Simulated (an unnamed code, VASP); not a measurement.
**One calculation of TiSe, two programs**

```
Ti Se
1.0
     3.40340    0.00000    0.00000
     0.00000    3.40340    0.00000
     0.00000    0.00000    3.40340
Ti Se
1 1
Direct
  0.00000 0.00000 0.00000
  0.50000 0.50000 0.50000
```

Alike in both runs: task single point; functional PBE-based screened hybrid with a share of 0.2 of exact exchange and HFSCREEN = 0.2; k mesh 4 × 4 × 4; occupations fermi-dirac, width 0.05 eV; no spin polarisation.

```csv
,VASP,unnamed code
version,VASP 6.6.1,unnamed code
potentials or method,"VASP PAW PBE potentials, release 64 (Ti_sv, Se)",unnamed-code PAW
plane-wave cutoff (eV),520,420
valence electrons in the cell,18,28
```

The unnamed code gave:

```
gap on the k mesh at the Fermi level (eV) : none
pressure (GPa)                            : -15.7
```

Estimate VASP's values.

gap on the k mesh at the Fermi level (eV): none; pressure (GPa): -15.8.

VASP's potentials were made for PBE, not for PBE-based screened hybrid. A gap of «none» marks a metal or a gap that the smearing closes. With one functional, cell and mesh, what is left measures potentials, basis and numerics. VASP's potentials hold 18 valence electrons a cell and the unnamed code's 28, so a difference there can come from the potentials and not from the codes.

The k mesh is coarse, so the values compare programs but aren't converged.

Run times:

- unnamed code: 11 s of wall time on 1 NVIDIA H100 GPU, with 2 threads of an AMD EPYC 7R13 (Zen 3).

Each time is that of a single run on a shared host, so it is rough. A time includes anything else that the run computed. The unnamed code was a development build. These times show the scale of the cost.
